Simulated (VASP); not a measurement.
Crystal: MoSe.

```xyz
2
Lattice="0.0000 2.8393 2.8393 2.8393 0.0000 2.8393 2.8393 2.8393 0.0000" Properties=species:S:1:pos:R:3 pbc="T T T"
Mo    0.0000    0.0000    0.0000
Se    1.4196    1.4196    1.4196
```

Base run:

| Item | Value |
| --- | --- |
| Program | VASP 6.6.1 |
| Functional | PBE |
| Potentials or basis | VASP PAW PBE potentials, release 64 (Mo_sv, Se) |
| Cutoff | 520 eV |
| k mesh | 12 × 12 × 12 |
| Occupations | gaussian, width 0.1 eV |
| Spin | collinear spin |
| Starting moments | [0.87, -0.01] μB |
| Fixed moment | 1.12 μB |

Its results: pressure 0.1 GPa; net moment 1.12 μB per cell; site moments Mo +0.99; Se -0.02 μB.

Problem. The run is repeated on the same cell with these changes: fixed moment from 1.12 μB to none; moments at the start from [0.87, -0.01] to [0.5, 0.0]. What comes out?

Solution. Pressure -1.4 GPa; net moment 0.22 μB per cell; site moments Mo +0.20; Se -0.01 μB.

Caveats: the total moment is fixed, so each spin has its own Fermi level and the state may be an excited one (at least some runs); a moment this small can come from the mesh or the smearing (at least some runs).

Of two timed runs behind this (PBE single point; inputs of 2 atoms), the shorter took 2 min of wall time and the longer 2.7 min, on one MPI rank of Intel Xeon Platinum 8488C (Sapphire Rapids). Launch command: `mpirun -np 1 vasp_std > vasp.out`. The hosts were shared with other jobs.
